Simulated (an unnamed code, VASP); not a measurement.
## CsCr3 in VASP and in the unnamed code

The input INCAR:

```
PREC = Accurate
ENCUT = 600
EDIFF = 1E-6
ISMEAR = 0
SIGMA = 0.1
LREAL = False
LASPH = True
NELM = 150
ALGO = Normal
ISIF = 3
LWAVE = False
LCHARG = False
ISPIN = 2
MAGMOM = 0.23 4.02 4.02 4.02
LORBIT = 11
LMAXMIX = 4
GGA = PE
IBRION = 2
NSW = 90
EDIFFG = -0.04
```

The input KPOINTS:

```
regular mesh
0
Gamma
  4 4 4
```

File POSCAR:

```
CsCr3
1.0
    4.2872384804      0.0000000000      0.0000000000
    0.0000000000      4.2872384804      0.0000000000
    0.0000000000      0.0000000000      4.2872384804
Cs Cr
1 3
Direct
    0.0000000000      0.0000000000      0.0000000000
    0.0000000000      0.5000000000      0.5000000000
    0.5000000000      0.0000000000      0.5000000000
    0.5000000000      0.5000000000      0.0000000000
```

Input for the unnamed code:

```yaml
crystal:
  lattice:
    - [4.2872384804, 0.0, 0.0]
    - [0.0, 4.2872384804, 0.0]
    - [0.0, 0.0, 4.2872384804]
  atoms:
    - { symbol: Cs, position: [0.0, 0.0, 0.0], spin: 0.23 }
    - { symbol: Cr, position: [0.0, 0.5, 0.5], spin: 4.02 }
    - { symbol: Cr, position: [0.5, 0.0, 0.5], spin: 4.02 }
    - { symbol: Cr, position: [0.5, 0.5, 0.0], spin: 4.02 }
basis:
  ecutwfc: 420
kpoints:
  mp_grid: { grid: [4, 4, 4] }
hamiltonian:
  xc: pbe
scf:
  occupations: { method: gaussian, width: 0.1 }
  lower_state_search: "off"
output:
  forces: true
  stress: true
  eigenvalues: true
  populations: true
magnetization:
  spin_polarized: true
relax:
  adjacent_minimum: "off"
  f_tol: 0.04
  max_steps: 70
  cell: { stress_tol: 0.4 }
```

Alike in both runs: task relaxation of cell and atoms; functional PBE; k mesh 4 × 4 × 4; occupations gaussian, width 0.1 eV; collinear spin.

|  | VASP | unnamed code |
| --- | --- | --- |
| version | VASP 6.6.1 | unnamed code |
| potentials or method | VASP PAW PBE potentials, release 64 (Cs_sv, Cr_pv), cutoff 600 eV | scalar-relativistic, plane waves, PAW |
| valence electrons in the cell | 45 | 51 |

|  | VASP | unnamed code | unnamed code less VASP |
| --- | --- | --- | --- |
| gap on the k mesh at the Fermi level, each at its own relaxed structure (eV) | none | none | - |
| net moment per atom (μB) | 3.61 | 3.61 | +0.003 |
| size of the moment on the site where the two differ most (μB) | 4.05 | 4.38 | +0.329 |
| relaxed volume (Å³/atom) | 27.67 | 27.74 | +0.072 |
| relaxed length of the cell vector where the two differ most in proportion (Å) | 4.801 | 4.805 | +0.0042 |

Site moments also hang on the region over which each program counts them. A gap of «none» marks a metal or a gap that the smearing closes. VASP's potentials hold 45 valence electrons a cell and the unnamed code's 51, so a difference there can come from the potentials and not from the codes.

The k mesh is coarse, so the values compare programs but aren't converged. Spin-orbit coupling is off throughout. Noted on VASP's run: the volume moved by over 15 %.

Cost of the runs:

|  | VASP | unnamed code |
| --- | --- | --- |
| wall time | not given | 47 s |
| run on | 1 core | 1 thread |
| processor | AMD EPYC 9R45 (Zen 5) | Intel Xeon Platinum 8259CL (Skylake/Cascade Lake) |
| launch command | `mpirun -np 1 vasp_std > vasp.out` | `dft run input.yaml --threads 1 --pin off --max-ram 2560MiB --backend cpu --events-out ev --progress --plain --runs-dir out` |

Each run was timed once on a shared host, so it is rough. The unnamed code's time covers its whole relaxation, of 7 steps. The unnamed code was a development build.
